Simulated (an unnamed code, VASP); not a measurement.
**AlNi2: VASP beside the unnamed code**

```
CELL_PARAMETERS angstrom
3.97490 0.00000 0.00000
-1.98745 3.44236 0.00000
0.00000 0.00000 4.90604
ATOMIC_POSITIONS crystal
Al 0.33333 0.66667 0.16812
Al 0.66667 0.33333 0.78296
Ni 0.33333 0.66667 0.69743
Ni 0.66667 0.33333 0.32235
Ni 0.00000 0.00000 0.50017
Ni 0.00000 0.00000 0.00254
```

Change from the starting cell: atoms displaced along a vibrational mode.

Alike in both runs: task single point; functional PBEsol; k mesh 12 × 12 × 10; occupations gaussian, width 0.15 eV; no spin polarisation.

```csv
,VASP,unnamed code
version,VASP 6.6.1,unnamed code
potentials or method,"VASP PAW PBE potentials, release 64 (Al, Ni)","scalar-relativistic, plane waves, PAW"
plane-wave cutoff (eV),600,420
valence electrons in the cell,46,78
```

|  | VASP | unnamed code | unnamed code less VASP |
| --- | --- | --- | --- |
| gap on the k mesh at the Fermi level (eV) | none | none | - |
| pressure (GPa) | 1.5 | 1.4 | -0.08 |
| traceless stress, the component that is largest in VASP (GPa) | 2.15 | 2.15 | -0.002 |
| rms of the force components (eV/Å) | 0.553 | 0.550 | -0.0032 |

VASP's potentials were made for PBE, not for PBEsol. Atom by atom the forces differ by 0.005 eV/Å (rms over components). A gap of «none» marks a metal or a gap that the smearing closes. With one functional, cell and mesh, what is left measures potentials, basis and numerics. VASP's potentials hold 46 valence electrons a cell and the unnamed code's 78, so a difference there can come from the potentials and not from the codes.

Cost of the runs:

- unnamed code: 41 s of wall time on 2 threads of an Intel Xeon at 2.5 GHz (Skylake/Cascade Lake), started by `dft run input.yaml --threads 2 --pin off --max-ram 5120MiB --backend cpu --events-out ev --progress --plain --runs-dir out`.

Each time is that of a single run on a host shared with other jobs, which can slow it. A time includes anything else that the run computed. The unnamed code was a development build. These times show the scale of the cost.
